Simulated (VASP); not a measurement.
Write the native input for VASP 6.6.1 that does the following.

```yaml
Task: single point
Functional: PBE
Potentials_or_basis: VASP PAW PBE potentials, release 64 (Cl, H)
Cutoff: 520 eV
k_mesh: 1 × 1 × 1
Occupations: fermi-dirac, width 0.02 eV
Spin: no spin polarisation
Dipole_correction: no
Further_INCAR_settings: ALGO = Normal; EDIFF = 1e-06; NBANDS = 36
```

The structure of HCl lies in POSCAR:

```
HCl
1.0
    6.5061090000      0.0000000000      0.0000000000
    0.0000000000      6.5061090000      0.0000000000
    0.0000000000      0.0000000000      6.5061090000
Cl H
6 6
Direct
    1.0956168218      0.6792406610      0.5957466982
    0.6850180518      0.5686240646      0.9330743463
    0.4228666815      0.9219549018      0.2632938025
    0.2514999688      0.2356006745      0.8268430984
    0.7277298634      0.0498430698      0.6773701536
   -0.0074603673      0.2258424242      0.2652281380
    0.9251299537      0.6305955925      0.6957527947
    0.6457089287      0.3732724642      0.9101727617
    0.2595241466      1.0430820480      0.2733907695
    0.2196704079      0.4183752017      0.7449020311
    0.5773052263      0.0138055301      0.5447469948
   -0.0941917833      0.1606432677      0.4371771112
```

One way to write it, as run:

INCAR

```
SYSTEM = HCl
PREC     = Accurate       ! precision mode
ENCUT    = 520            ! plane-wave cutoff, eV
EDIFF    = 1E-6           ! SCF threshold, eV
ISMEAR   = -1             ! smearing method
SIGMA    = 0.02           ! smearing width, eV
LREAL    = .False.        ! projectors in reciprocal space
LASPH    = .True.         ! aspherical terms in the spheres
NELM     = 80             ! most SCF steps
ALGO     = Normal         ! electronic algorithm
ISIF     = 2              ! what is computed and relaxed
LWAVE    = .False.        ! write WAVECAR
LCHARG   = .True.         ! write CHGCAR
GGA      = PE             ! functional
LELF     = .True.         ! ELF
LVHAR    = .True.       
NBANDS   = 36             ! bands
```

KPOINTS

```
regular mesh
0
Gamma
  1 1 1
  0 0 0
```

Potentials or basis: VASP PAW PBE potentials, release 64 (Cl, H).

The run is started by

```bash
$ cat potpaw_PBE.64/Cl/POTCAR potpaw_PBE.64/H/POTCAR > POTCAR
$ mpirun -np 1 vasp_gam > vasp.out
```

Results of the run:

```yaml
Pressure: 0.6 GPa
Largest_force: 0.367 eV/Å
Band_gap_on_the_k_mesh: 5.65 eV
```

Caveat: the k points lie up to 0.97 Å⁻¹ apart.

Run time: 20 s on 1 thread of Intel(R) Xeon(R) Platinum 8259CL CPU @ 2.50GHz (Skylake/Cascade Lake), on a shared host, peak memory 0.29 GiB.
